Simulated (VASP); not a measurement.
**MnS: single point with LDA**

MnS:

```xyz
2
Lattice="0.0000 2.6122 2.6122 2.6122 0.0000 2.6122 2.6122 2.6122 0.0000" Properties=species:S:1:pos:R:3 pbc="T T T"
Mn    0.0000    0.0000    0.0000
S     2.6122    2.6122    2.6122
```

```yaml
Program: VASP 6.6.1
Task: single point
Functional: LDA
Potentials_or_basis: VASP PAW LDA potentials, release 64 (Mn_sv, S)
Cutoff: 680 eV
k_mesh: 6 × 6 × 6
Occupations: gaussian, width 0.05 eV
Spin: non-collinear spin, twin_end start, spin-orbit coupling
Starting_moments: "[[0.01, 0.0, 4.27], [0.0, 0.0, 0.22]] μB"
Dipole_correction: no
Further_INCAR_settings: ALGO = Normal; EDIFF = 1e-06; NBANDS = 33
```

- Pressure: -13.7 GPa
- Net moment: 4.46 μB per cell
- Valence electrons inside the program's atomic spheres: Mn 12.80; S 3.68

Moments on the atoms (μB; x, y, z):
```
Mn  0.01 0.00 3.86
S   0.00 0.00 0.08
```

Wall time 6.3 min on 1 thread of Intel(R) Xeon(R) Platinum 8259CL CPU @ 2.50GHz (Skylake/Cascade Lake), on a shared host, peak memory 0.43 GiB.

Caveat: the cell stands under tension; a cell with one magnetic atom can't hold antiferromagnetic order, which such compounds often take.
